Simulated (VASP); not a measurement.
Runs of VASP 6.6.1 on CsBr. The structure is that of space group Fm-3m (No. 225), or close to it. The cells are those of the table. 

```csv
level,cell,k mesh,cutoff (eV),smearing,gap on the mesh (eV),pressure (GPa)
PBE,"a = 5.223 Å, angles 60.0°, 2 atoms",6 × 6 × 6,500,fermi-dirac 0.02 eV,4.26,0.0
PBE,"a = 5.223 Å, angles 60.0°, 2 atoms",4 × 4 × 4,500,gaussian 0.01 eV,4.26,0.0
r2SCAN,"a = 5.223 Å, angles 60.0°, 2 atoms",6 × 6 × 6,550,gaussian 0.01 eV,4.82,-0.3
PBE,"a = 5.172 Å, angles 60.0°, 2 atoms",6 × 6 × 6,500,fermi-dirac 0.02 eV,4.34,(a)
PBE,"a = 5.211, b = 5.211, c = 5.172 Å, angles 60.2, 60.2, 59.5°, 2 atoms",6 × 6 × 6,500,fermi-dirac 0.02 eV,4.29,0.2
PBE,"a = 5.301 Å, angles 60.0°, 2 atoms",6 × 6 × 6,500,fermi-dirac 0.02 eV,4.16,-0.4
PBE,"a = 5.301 Å, angles 60.0°, 2 atoms",4 × 4 × 4,500,gaussian 0.01 eV,4.16,-0.4
PBE,"a = 5.211, b = 5.211, c = 5.172 Å, angles 60.2, 60.2, 59.5°, 2 atoms",4 × 4 × 4,500,gaussian 0.01 eV,4.29,0.2
r2SCAN,"a = 5.172 Å, angles 60.0°, 2 atoms",6 × 6 × 6,550,gaussian 0.01 eV,(b),0.0
```

Alike in all rows: task single point; potentials or basis VASP PAW PBE potentials, release 64 (Cs_sv, Br); no spin polarisation.

Problem. Fill in the values left out.

Solution. (a) 0.4; (b) 4.89.

Caveats: the structure was generated, so it needn't be the stable form of CsBr; spin-orbit coupling is left out, which moves the levels of the heavy elements; the PAW data sets were made with another functional, which shifts forces and pressure a little (at least some runs).

A k mesh can miss the band edges, and the runs leave out spin-orbit coupling on Br, Cs.

Wall time of the runs with 2 atoms in the input: PBE single point (7 runs), 31 to 68 s each; r2SCAN single point (2 runs), 3.5 min each. They ran on one MPI rank of Intel Xeon 8259CL. Launch command: `mpirun -np 1 vasp_std > vasp.out`. This isn't a like-for-like benchmark. The hosts were shared with other jobs.
